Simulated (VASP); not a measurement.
# BN: single point with PBE

The system is BN, a slab with vacuum.

```
CELL_PARAMETERS angstrom
10.04000 0.00000 0.00000
-5.02000 8.69490 0.00000
0.00000 0.00000 11.00000
ATOMIC_POSITIONS crystal
B 0.99396 0.99913 0.09535
B 0.00291 0.24997 0.08765
B 0.99921 0.50059 0.09355
B 0.99686 0.75108 0.10346
B 0.24578 0.99304 0.11327
B 0.25430 0.25371 0.10472
B 0.25673 0.50129 0.07083
B 0.24023 0.74154 0.09090
B 0.50144 0.00100 0.09977
B 0.50008 0.25200 0.10441
B 0.49474 0.49989 0.09435
B 0.49776 0.74944 0.07529
B 0.74888 0.99708 0.07737
B 0.73592 0.24690 0.08086
B 0.74951 0.50088 0.07373
B 0.75404 0.75154 0.07505
N 0.16991 0.08925 0.09646
N 0.17234 0.33514 0.08440
N 0.16427 0.58356 0.08050
N 0.17404 0.83910 0.09465
N 0.41602 0.08052 0.10829
N 0.42055 0.33950 0.13053
N 0.41698 0.58249 0.08529
N 0.41640 0.83242 0.09179
N 0.66946 0.08212 0.07989
N 0.66412 0.33277 0.07802
N 0.66739 0.58271 0.07591
N 0.66653 0.82746 0.07725
N 0.91746 0.08332 0.09205
N 0.92079 0.33722 0.08862
N 0.91882 0.58728 0.09673
N 0.91294 0.82690 0.10494
```

```
Program             : VASP 6.6.1
Task                : single point
Functional          : PBE
Potentials or basis : VASP PAW PBE potentials, release 64 (B, N)
Cutoff              : 520 eV
k mesh              : 1 × 1 × 1
Occupations         : fermi-dirac, width 0.05 eV
Spin                : no spin polarisation
```

* Largest force: 5.757 eV/Å
* Band gap on the k mesh: 4.97 eV

Forces in eV/Å, atoms in the order of the input:
```
B    3.184  0.045  0.447
B   -0.584  1.153 -0.106
B    0.213 -0.012 -0.807
B    2.766 -0.013 -0.739
B    0.229  4.556 -1.431
B    0.209 -0.268  0.279
B   -2.896 -0.597  1.968
B    2.438  3.527 -0.092
B    0.230 -1.163 -1.207
B   -0.601 -0.676  0.464
B    3.278  0.116  0.285
B    0.749  0.287  1.113
B    0.686  0.011  0.957
B    5.742  0.369  0.199
B    0.756  0.423  1.731
B   -0.700 -2.076  1.432
N   -0.397 -2.783  1.061
N   -0.904  0.064 -0.347
N    1.471 -1.794 -0.278
N   -3.074 -4.407  0.977
N   -0.244  1.565  0.671
N    0.082 -0.855 -1.787
N   -0.611  1.198 -1.149
N   -0.585 -0.568 -0.211
N   -2.151 -0.117  0.391
N   -1.853  0.694 -0.018
N   -1.228 -0.171 -0.472
N   -1.207  2.008 -0.896
N   -1.424 -0.241 -0.706
N   -1.822 -2.135 -0.193
N   -0.838 -1.446 -0.585
N   -0.912  3.305 -0.948
```

Levels at points of the mesh, in eV from the valence-band top:
| k point | band 62 | band 63 | band 64 | band 65 | band 66 | band 67 |
| --- | --- | --- | --- | --- | --- | --- |
| (0.00, 0.00, 0.00) | -0.21 | -0.07 | 0.00 | 4.97 | 5.15 | 5.16 |

Run time: 2.5 min on 1 thread of Intel(R) Xeon(R) 6975P-C (Granite Rapids), on a shared host, peak memory 0.93 GiB.

Caveat: the k points lie up to 0.72 Å⁻¹ apart.
